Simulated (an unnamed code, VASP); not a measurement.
**Two plane-wave programs on CuAu**

File INCAR:

```
PREC = Accurate
ENCUT = 610
EDIFF = 1E-8
ISMEAR = -1
SIGMA = 0.05
LREAL = F
LASPH = T
NELM = 120
ALGO = Normal
ISIF = 2
LWAVE = F
LCHARG = F
GGA = PS
LEFG = T
NBANDS = 26
GGA_COMPAT = F
```

File KPOINTS:

```
Automatic mesh
0
Gamma
  13 13 10
```

POSCAR

```
CuAu
1.0
    2.7428411044      0.0000000000      0.0000000000
    0.0000000000      2.7428411044      0.0000000000
    0.0000000000      0.0000000000      3.5950810190
Cu Au
1 1
Direct
    0.5000000000      0.5000000000      0.5000000000
    0.0000000000      0.0000000000      0.0000000000
```

Input for the unnamed code:

```yaml
crystal:
  lattice:
    - [2.7428411044, 0.0, 0.0]
    - [0.0, 2.7428411044, 0.0]
    - [0.0, 0.0, 3.595081019]
  atoms:
    - { symbol: Cu, position: [0.5, 0.5, 0.5] }
    - { symbol: Au, position: [0.0, 0.0, 0.0] }
kpoints:
  mp_grid: { grid: [13, 13, 10] }
scf:
  occupations: { method: fermi_dirac, width: 0.05 }
hamiltonian:
  xc: pbesol
  pseudopotentials: { kind: paw }
output:
  forces: true
  stress: true
  eigenvalues: true
  efg: { contact_densities: true }
  write_density: true
  write_potential: true
  elf: true
  volumetric_format: npy
```

Change from the starting cell: volume scaled by 0.94, PAW files.

Alike in both runs: task electric field gradients; functional PBEsol; k mesh 13 × 13 × 10; occupations fermi-dirac, width 0.05 eV; no spin polarisation.

|  | VASP | unnamed code |
| --- | --- | --- |
| version | VASP 6.6.1 | unnamed code |
| potentials or method | VASP PAW PBE potentials, release 64 (Cu_sv_GW, Au_sv_GW) | PAW with the unnamed code's default frozen-core files, scalar-relativistic |
| plane-wave cutoff (eV) | 610 | 420 |
| valence electrons in the cell | 38 | 38 |

```csv
,VASP,unnamed code,unnamed code less VASP
size of Vzz on the site where it differs most (V/Å²),78.1,63.6,-14.49
```

VASP's potentials were made for PBE, not for PBEsol. The functional is the same, so the differences come from potentials, cutoffs and numerics.

Neither program's run includes spin-orbit coupling.

Cost of the runs:

|  | unnamed code | VASP |
| --- | --- | --- |
| wall time | 7 s | not given |
| run on | 1 thread | 1 core |
| processor | Intel Xeon Platinum 8488C (Sapphire Rapids) | Intel Xeon Platinum 8375C (Ice Lake) |
| launch command | `dft run input.yaml --threads 1 --pin off --max-ram 3072MiB --backend cpu --events-out ev --progress --plain --runs-dir out` | `mpirun -np 1 vasp_std > vasp.out` |

Each run was timed once on a host shared with other jobs, which can slow it. A run may also have computed things that aren't shown. The unnamed code was a development build. These times show the scale of the cost.
